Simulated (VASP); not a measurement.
# CoPtO2 (R-3m) in VASP: further runs

The runs below take CoPtO2 through single point, with PBE.

All numbers are computed with VASP 6.6.1; they aren't measurements. Logs are shortened: lines on timing, memory, paths and dates and some standing lists are left out, and cuts for length are marked.

**1. The cell of the first run**

Symmetry: R-3m, No. 166, trigonal system. The conventional cell has a = 2.769 Å, b = 2.769 Å, c = 17.347 Å, α = 90.00°, β = 90.00°, γ = 120.00°. Within 2.5 Å of Co (site symmetry -3m) lie 6 O at 1.86 Å. Within 2.6 Å of Pt (site symmetry -3m) lie 2 O at 1.95 Å. Within 2.5 Å of O (site symmetry 3m) lie 3 Co at 1.86 Å and 1 Pt at 1.95 Å and 3 O at 2.47 Å.

**2. Single point, PBE (strain -0.030 along x and y, -0.030 along z)**

INCAR reads:

```
PREC     = Accurate       # precision mode
ENCUT    = 520            # plane-wave cutoff, eV
EDIFF    = 1E-7           # SCF threshold, eV
ISMEAR   = 0              # smearing method
SIGMA    = 0.15           # smearing width, eV
LREAL    = F              # projectors in reciprocal space
LASPH    = T              # aspherical terms in the spheres
NELM     = 80             # most SCF steps
ALGO     = Fast           # electronic algorithm
ISIF     = 2              # what is computed and relaxed
LWAVE    = F              # write WAVECAR
LCHARG   = T              # write CHGCAR
GGA      = PE             # functional
LELF     = T              # ELF
LVHAR    = T            
NBANDS   = 24             # bands
```

KPOINTS reads:

```
Automatic mesh
0
Gamma
  18 18 18
```

POSCAR reads:

```
CoPtO2
1.0
    1.3845731292      0.7993836689      5.7822521208
   -1.3845731292      0.7993836689      5.7822521208
    0.0000000000     -1.5987673378      5.7822521208
Co Pt O
1 1 2
Direct
    0.5000000000      0.5000000000      0.5000000000
    0.0000000000      0.0000000000      0.0000000000
    0.8876528272      0.8876528272      0.8876528272
    0.1123471728      0.1123471728      0.1123471728
```

Potentials or basis: VASP PAW PBE potentials, release 64 (Co, Pt, O).

Command:

```sh
$ cat potpaw_PBE.64/Co/POTCAR potpaw_PBE.64/Pt/POTCAR potpaw_PBE.64/O/POTCAR > POTCAR
$ mpirun -np 1 vasp_std > vasp.out
```

OUTCAR:

```text
PREC = Accurate
   ENCUT = 520
   EDIFF = 1E-7
   ISMEAR = 0
   LREAL = F
   LASPH = T
   NELM = 80
   ISIF = 2
   GGA = PE

 ion  position               nearest neighbor table
   1  0.500  0.500  0.500-   4 1.86   4 1.86   3 1.86   3 1.86   4 1.86   3 1.86   2 3.30   2 3.30
                             2 3.30   2 3.30   2 3.30   2 3.30
   2  0.000  0.000  0.000-   3 1.95   4 1.95   1 3.30   1 3.30   1 3.30   1 3.30   1 3.30   1 3.30

   3  0.888  0.888  0.888-   1 1.86   1 1.86   1 1.86   2 1.95
   4  0.112  0.112  0.112-   1 1.86   1 1.86   1 1.86   2 1.95

  LATTYP: Found a trigonal (rhomboedric) cell.
 ALAT       =     5.9992079968
 COS(alpha) =     0.8934695027

  Lattice vectors:

 A1 = (   1.3845731292,   0.7993836689,   5.7822521208)
 A2 = (  -1.3845731292,   0.7993836689,   5.7822521208)
 A3 = (   0.0000000000,  -1.5987673378,   5.7822521208)

Analysis of symmetry for initial positions (statically):
=====================================================================
 Subroutine PRICEL returns:
 Original cell was already a primitive cell.

 Routine SETGRP: Setting up the symmetry group for a
 trigonal (rhombohedral) supercell.

 Subroutine GETGRP returns: Found 12 space group operations
 (whereof 12 operations were pure point group operations)
 out of a pool of 12 trial point group operations.

The static configuration has the point symmetry D_3d.

Analysis of symmetry for dynamics (positions and initial velocities):
=====================================================================
 Subroutine PRICEL returns:
 Original cell was already a primitive cell.

 Routine SETGRP: Setting up the symmetry group for a
 trigonal (rhombohedral) supercell.

 Subroutine GETGRP returns: Found 12 space group operations
 (whereof 12 operations were pure point group operations)
 out of a pool of 12 trial point group operations.

The dynamic configuration has the point symmetry D_3d.

 Subroutine INISYM returns: Found 12 space group operations
 (whereof 12 operations are pure point group operations),
 and found     1 'primitive' translations

----------------------------------------------------------------------------------------

                                     Primitive cell

  volume of cell :      38.3990

  direct lattice vectors                    reciprocal lattice vectors
     1.384573129  0.799383669  5.782252121     0.361122132  0.208493960  0.057647665
    -1.384573129  0.799383669  5.782252121    -0.361122132  0.208493960  0.057647665
     0.000000000 -1.598767338  5.782252121     0.000000000 -0.416987920  0.057647665

  length of vectors
     5.999207997  5.999207997  5.999207997     0.420953891  0.420953891  0.420953891

  position of ions in fractional coordinates (direct lattice)
     0.500000000  0.500000000  0.500000000
     0.000000000  0.000000000  0.000000000
     0.887652827  0.887652827  0.887652827
     0.112347173  0.112347173  0.112347173

  ion indices of the primitive-cell ions
   primitive index   ion index
                 1           1
                 2           2
                 3           3
                 4           4

----------------------------------------------------------------------------------------

 KPOINTS: Automatic mesh

Automatic generation of k-mesh.
 Grid dimensions read from file:
 generate k-points for:   18   18   18

 Generating k-lattice:

  Cartesian coordinates                     Fractional coordinates (reciprocal lattice)
     0.020062341  0.011582998  0.003202648     0.055555556  0.000000000  0.000000000
    -0.020062341  0.011582998  0.003202648     0.000000000  0.055555556  0.000000000
     0.000000000 -0.023165996  0.003202648     0.000000000  0.000000000  0.055555556

  Length of vectors
     0.023386327  0.023386327  0.023386327

  Shift w.r.t. Gamma in fractional coordinates (k-lattice)
     0.000000000  0.000000000  0.000000000

 Subroutine IBZKPT returns following result:
 ===========================================

 Found    580 irreducible k-points:

 Following reciprocal coordinates:
            Coordinates               Weight
  0.000000  0.000000  0.000000      1.000000
  0.055556  0.000000  0.000000      6.000000
  0.111111  0.000000  0.000000      6.000000
  0.166667  0.000000 -0.000000      6.000000
  0.222222  0.000000 -0.000000      6.000000
  0.277778  0.000000  0.000000      6.000000
[... 16 lines left out ...]
 -0.277778  0.055556  0.000000     12.000000
 -0.222222  0.055556 -0.000000     12.000000
 [... further k-points ...]
   k-points           NKPTS =    580   k-points in BZ     NKDIM =    580   number of bands    NBANDS=     24
   number of dos      NEDOS =    301   number of ions     NIONS =      4
   total plane-waves  NPLWV = 110592
   dimension x,y,z NGX =    48 NGY =   48 NGZ =   48
   dimension x,y,z NGXF=    96 NGYF=   96 NGZF=   96
   ions per type =               1   1   2
   NGX,Y,Z   is equivalent  to a cutoff of  13.30, 13.30, 13.30 a.u.
[... 24 lines left out ...]
   EMIN   =  10.00;   EMAX   =-10.00  energy-range for DOS
   EFERMI =   0.00;   METHOD = LEGACY
   ISMEAR =     0;   SIGMA  =   0.15  broadening in eV -4-tet -1-fermi 0-gaus
   EFERMI_NEDOS =   21; number of points for ismear=-14 and -15
   IALGO  =     68    algorithm
   IMIX   =      4    mixing-type and parameters
     AMIX     =   0.40;   BMIX     =  1.00
     AMIX_MAG =   1.60;   BMIX_MAG =  1.00
  volume/ion in A,a.u.               =       9.60        64.78
  Fermi-wavevector in a.u.,A,eV,Ry     =   1.524365  2.880632 31.615696  2.323688
  Thomas-Fermi vector in A             =   2.632682
   LORBIT       =      0    0 simple, 1 ext, 2 COOP (PROOUT), +10 PAW based schemes
   GGA     = PE    functional components
   LHFCALC =     F    Hartree Fock is set to
   AEXX    =    0.0000 exact exchange contribution
   IVDW    =     0    specifies the selected vdW correction
   LEPSILON=     F    determine dielectric tensor
   LRPA    =     F    only Hartree local field effects (RPA)
 non-spin polarized calculation
 RMM-DIIS sequential band-by-band and
 Gauss-broadening in eV      SIGMA  =   0.15
  energy-cutoff  :      520.00
  volume of cell :       38.40
 maximum number of plane-waves:      1053
 NGX is ok and might be reduce to    48

 number of electron      31.0000004 magnetization

 Free energy of the ion-electron system (eV)
  ---------------------------------------------------
  ext. energy  EPLUGINS =         0.00000000
  ---------------------------------------------------
  free energy    TOTEN  =       -26.15861663 eV

  energy without entropy =      -26.15325573  energy(sigma->0) =      -26.15593618

 E-fermi :   9.8891     XC(G=0): -13.0823

 val. band max:        9.8131338424   @ k =  -0.3333   0.5000   0.2778
 cond. band min:       9.9528613992   @ k =  -0.2778   0.2222   0.2222
 fundamental gap:      0.1397275568
 Fermi energy:         9.8890918382

 k-point     1 :       0.0000    0.0000    0.0000
  band No.  band energies     occupation
      1     -12.4920      2.00000
      2     -10.3078      2.00000
      3      -0.5479      2.00000
      4       2.2446      2.00000
      5       2.7259      2.00000
      6       2.7259      2.00000
[... 16 lines left out ...]
     23      25.4715      0.00000
     24      27.5321      0.00000

 k-point     2 :       0.0556    0.0000    0.0000
  band No.  band energies     occupation
      1     -12.4519      2.00000
      2     -10.3055      2.00000
      3      -0.4985      2.00000
      4       2.3403      2.00000
      5       2.6068      2.00000
      6       2.7454      2.00000
[... 16 lines left out ...]
     23      25.5862      0.00000
     24      27.0909      0.00000

 k-point     3 :       0.1111    0.0000    0.0000
  band No.  band energies     occupation
      1     -12.3342      2.00000
      2     -10.2988      2.00000
      3      -0.3566      2.00000
      4       2.3243      2.00000
      5       2.6113      2.00000
      6       2.8016      2.00000
[... 16 lines left out ...]
     23      25.7777      0.00000
     24      26.1459      0.00000
[... 514 lines left out ...]
 k-point    23 :      -0.2778    0.0556    0.0000
  band No.  band energies     occupation
      1     -11.4785      2.00000
      2     -10.2717      2.00000
      3       0.5085      2.00000
      4       1.3507      2.00000
      5       2.6987      2.00000
      6       3.1631      2.00000
[... 16 lines left out ...]
     23      23.4397      0.00000
     24      25.2824      0.00000

 k-point    24 :      -0.2222    0.0556   -0.0000
  band No.  band energies     occupation
      1     -11.7574      2.00000
      2     -10.2670      2.00000
      3       0.2499      2.00000
      4       1.5643      2.00000
      5       2.9432      2.00000
      6       3.1926      2.00000
[... 16 lines left out ...]
     23      23.8631      0.00000
     24      24.6481      0.00000

 [... further k-points ...]

------------------------ aborting loop because EDIFF is reached ----------------------------------------

  FORCE on cell =-STRESS in cart. coord.  units (eV):
  Direction    XX          YY          ZZ          XY          YZ          ZX
  --------------------------------------------------------------------------------------
  -------------------------------------------------------------------------------------
  Total        5.8609294      5.8609294      8.3024981      0.0000000      0.0000000     -0.0000000
  in kB      244.5443458    244.5443458    346.4175795      0.0000000      0.0000000     -0.0000000
  external PRESSURE =     278.5020904 kB  Pullay stress =       0.0000000 kB

 VOLUME and BASIS-vectors are now :
 -----------------------------------------------------------------------------
  energy-cutoff  :      520.00
  volume of cell :       38.40
      direct lattice vectors                 reciprocal lattice vectors
     1.384573129  0.799383669  5.782252121     0.361122132  0.208493960  0.057647665
    -1.384573129  0.799383669  5.782252121    -0.361122132  0.208493960  0.057647665
     0.000000000 -1.598767338  5.782252121     0.000000000 -0.416987920  0.057647665

 POSITION                                       TOTAL-FORCE (eV/Angst)
 -----------------------------------------------------------------------------------
      0.00000      0.00000      8.67338         0.000000     -0.000000     -0.000000
      0.00000      0.00000      0.00000         0.000000     -0.000000     -0.000000
      0.00000      0.00000     15.39790         0.000000      0.000000      0.132900
      0.00000      0.00000      1.94886         0.000000      0.000000     -0.132900
 -----------------------------------------------------------------------------------
    total drift:                               -0.000000     -0.000000      0.000000

  FREE ENERGIE OF THE ION-ELECTRON SYSTEM (eV)
  ---------------------------------------------------
  free  energy   TOTEN  =       -26.1586166343 eV

  energy  without entropy=      -26.1532557322  energy(sigma->0) =      -26.15593618
```

It took 70 min on 1 thread of Oxide Virtual Turin-like, shared host; peak memory 0.74 GiB.

Results:

```yaml
Free_energy: -26.1586 eV
Pressure: 27.9 GPa
Largest_force: 0.133 eV/Å
Band_gap_on_the_k_mesh: zero (an odd number of electrons rules out a gap without spin polarisation)
```

Forces in eV/Å, atoms in the order of the input:
```
Co   0.000  0.000  0.000
Pt   0.000  0.000  0.000
O    0.000  0.000  0.133
O    0.000  0.000 -0.133
```

Stress tensor (GPa, compression positive):
```
24.45  0.00  0.00
 0.00 24.45  0.00
 0.00  0.00 34.64
```

Caveat: the cell differs from its parent crystal (strain -0.030 along x and y, -0.030 along z); the stress differs along the axes, from 24 to 35 GPa; spin-orbit coupling is left out, which moves the levels of the heavy elements; an odd number of electrons without spin polarisation forces a metal; a magnetic or distorted state may lie lower; the run has no spin polarisation; semilocal functionals often make such compounds metallic where correlation or magnetic order opens a gap, which also shifts bond lengths.

**3. Single point, PBE (strain -0.030 along x and y, -0.015 along z)**

INCAR reads:

```
SYSTEM = CoPtO2
PREC     = Accurate       ! precision mode
ENCUT    = 520            ! plane-wave cutoff, eV
EDIFF    = 1E-7           ! SCF threshold, eV
ISMEAR   = 0              ! smearing method
SIGMA    = 0.15           ! smearing width, eV
LREAL    = .False.        ! projectors in reciprocal space
LASPH    = .True.         ! aspherical terms in the spheres
NELM     = 80             ! most SCF steps
ALGO     = Fast           ! electronic algorithm
ISIF     = 2              ! what is computed and relaxed
LWAVE    = .False.        ! write WAVECAR
LCHARG   = .True.         ! write CHGCAR
GGA      = PE             ! functional
LELF     = .True.         ! ELF
LVHAR    = .True.       
NBANDS   = 24             ! bands
```

KPOINTS reads:

```
Automatic mesh
0
Gamma
  18 18 18
  0 0 0
```

POSCAR reads:

```
CoPtO2
1.0
    1.3845731292      0.7993836689      5.8716683907
   -1.3845731292      0.7993836689      5.8716683907
    0.0000000000     -1.5987673378      5.8716683907
Co Pt O
1 1 2
Direct
    0.5000000000      0.5000000000      0.5000000000
    0.0000000000      0.0000000000      0.0000000000
    0.8876528272      0.8876528272      0.8876528272
    0.1123471728      0.1123471728      0.1123471728
```

Potentials or basis: VASP PAW PBE potentials, release 64 (Co, Pt, O).

Command:

```sh
$ cat potpaw_PBE.64/Co/POTCAR potpaw_PBE.64/Pt/POTCAR potpaw_PBE.64/O/POTCAR > POTCAR
$ mpirun -np 1 vasp_std > vasp.out
```

It took 73 min on 1 thread of Oxide Virtual Turin-like, shared host; peak memory 0.75 GiB.

It converged, with:

```yaml
Free_energy: -26.2622 eV
Pressure: 21.3 GPa
Largest_force: 0.393 eV/Å
Band_gap_on_the_k_mesh: zero (an odd number of electrons rules out a gap without spin polarisation)
```

Forces in eV/Å, atoms in the order of the input:
```
Co   0.000  0.000  0.000
Pt   0.000  0.000  0.000
O    0.000  0.000  0.393
O    0.000  0.000 -0.393
```

Stress tensor (GPa, compression positive):
```
21.45  0.00  0.00
 0.00 21.45  0.00
 0.00  0.00 21.07
```

Levels at points of the mesh, in eV from the Fermi level:
```
           k point  band 12  band 13  band 14  band 15  band 16  band 17  band 18  band 19  band 20  band 21
(0.00, 0.00, 0.00)    -2.17    -2.17    -1.75    -1.75    -1.75     1.91     1.91     2.90     5.49     9.37
(0.50, 0.00, 0.00)    -1.59    -1.43    -1.15     0.09     1.10     1.34     1.36     2.40     7.47    10.09
(0.50, 0.50, 0.00)    -2.12    -1.42    -1.18     0.09     0.20     1.79     2.36     2.38     8.16     9.06
(0.50, 0.50, 0.50)    -2.11    -2.11    -1.04    -0.84    -0.84     1.45     1.45     4.02     4.56     8.85
```

Caveat: the cell differs from its parent crystal (strain -0.030 along x and y, -0.015 along z); the cell stands under pressure; spin-orbit coupling is left out, which moves the levels of the heavy elements; an odd number of electrons without spin polarisation forces a metal; a magnetic or distorted state may lie lower; the run has no spin polarisation; semilocal functionals often make such compounds metallic where correlation or magnetic order opens a gap, which also shifts bond lengths. Spin polarisation is off, so any magnetic state and its effect on volume and gap are missing.

**4. Single point, PBE (strain -0.030 along x and y, +0.000 along z)**

INCAR reads:

```
PREC = Accurate
ENCUT = 520
EDIFF = 1E-6
ISMEAR = 0
SIGMA = 0.15
LREAL = F
LASPH = T
NELM = 60
ALGO = Fast
ISIF = 2
LWAVE = F
LCHARG = F
GGA = PE
NBANDS = 24
```

KPOINTS reads:

```
Automatic mesh
0
Gamma
  18 18 18
```

POSCAR reads:

```
CoPtO2
1.0
    1.3845731292      0.7993836689      5.9610846606
   -1.3845731292      0.7993836689      5.9610846606
    0.0000000000     -1.5987673378      5.9610846606
Co Pt O
1 1 2
Direct
    0.5000000000      0.5000000000      0.5000000000
    0.0000000000      0.0000000000      0.0000000000
    0.8876528272      0.8876528272      0.8876528272
    0.1123471728      0.1123471728      0.1123471728
```

Command:

```sh
$ cat potpaw_PBE.64/Co/POTCAR potpaw_PBE.64/Pt/POTCAR potpaw_PBE.64/O/POTCAR > POTCAR
$ mpirun -np 1 vasp_std > vasp.out
```

It took 74 min on 1 thread of Oxide Virtual Turin-like, shared host; peak memory 0.75 GiB.

It converged, with:

```
Free energy            : -26.3196 eV
Pressure               : 15.7 GPa
Largest force          : 0.556 eV/Å
Band gap on the k mesh : zero (an odd number of electrons rules out a gap without spin polarisation)
```

Forces on the atoms (eV/Å):
```
Co   0.000  0.000  0.000
Pt   0.000  0.000  0.000
O    0.000  0.000  0.556
O    0.000  0.000 -0.556
```

Stress tensor (GPa, compression positive):
```
18.68  0.00  0.00
 0.00 18.68  0.00
 0.00  0.00  9.71
```

Levels at points of the mesh, in eV from the Fermi level:
```
           k point  band 12  band 13  band 14  band 15  band 16  band 17  band 18  band 19  band 20  band 21
(0.00, 0.00, 0.00)    -2.13    -2.13    -1.80    -1.70    -1.70     1.83     1.83     2.59     5.51     9.17
(0.50, 0.00, 0.00)    -1.60    -1.39    -1.12     0.12     1.08     1.21     1.31     2.39     7.32    10.12
(0.50, 0.50, 0.00)    -2.16    -1.39    -1.14     0.11     0.12     1.72     2.28     2.37     7.96     9.07
(0.50, 0.50, 0.50)    -2.09    -2.09    -1.06    -0.86    -0.86     1.42     1.42     3.65     4.51     8.88
```

Caveat: the cell differs from its parent crystal (strain -0.030 along x and y, +0.000 along z); the stress differs along the axes, from 10 to 19 GPa; spin-orbit coupling is left out, which moves the levels of the heavy elements; an odd number of electrons without spin polarisation forces a metal; a magnetic or distorted state may lie lower; the run has no spin polarisation; semilocal functionals often make such compounds metallic where correlation or magnetic order opens a gap, which also shifts bond lengths.

**5. Summary**

| cell | further INCAR settings | gap on the mesh (eV) | pressure (GPa) | largest force (eV/Å) |
| --- | --- | --- | --- | --- |
| a = 5.999 Å, angles 26.7°, 4 atoms | ALGO = Fast; EDIFF = 1e-07; NBANDS = 24 | none | 27.9 | 0.13 |
| a = 6.085 Å, angles 26.3°, 4 atoms | ALGO = Fast; EDIFF = 1e-07; NBANDS = 24 | none | 21.3 | 0.39 |
| a = 6.172 Å, angles 25.9°, 4 atoms | ALGO = Fast; EDIFF = 1e-06; NBANDS = 24 | none | 15.7 | 0.56 |

Alike in all rows: task single point; level PBE; potentials or basis VASP PAW PBE potentials, release 64 (Co, Pt, O); no spin polarisation; k mesh 18 × 18 × 18; cutoff (eV) 520; smearing gaussian 0.15 eV.

Caveats: spin-orbit coupling is left out, which moves the levels of the heavy elements; an odd number of electrons without spin polarisation forces a metal; a magnetic or distorted state may lie lower; the run has no spin polarisation; semilocal functionals often make such compounds metallic where correlation or magnetic order opens a gap, which also shifts bond lengths; the stress differs along the axes, from 24 to 35 GPa (at least some runs); the cell stands under pressure (at least some runs).

Total energies depend on the potentials used, so only differences within one code and one set of settings carry meaning.

The gap in the log of VASP goes by the Fermi energy; the results here count the filled bands.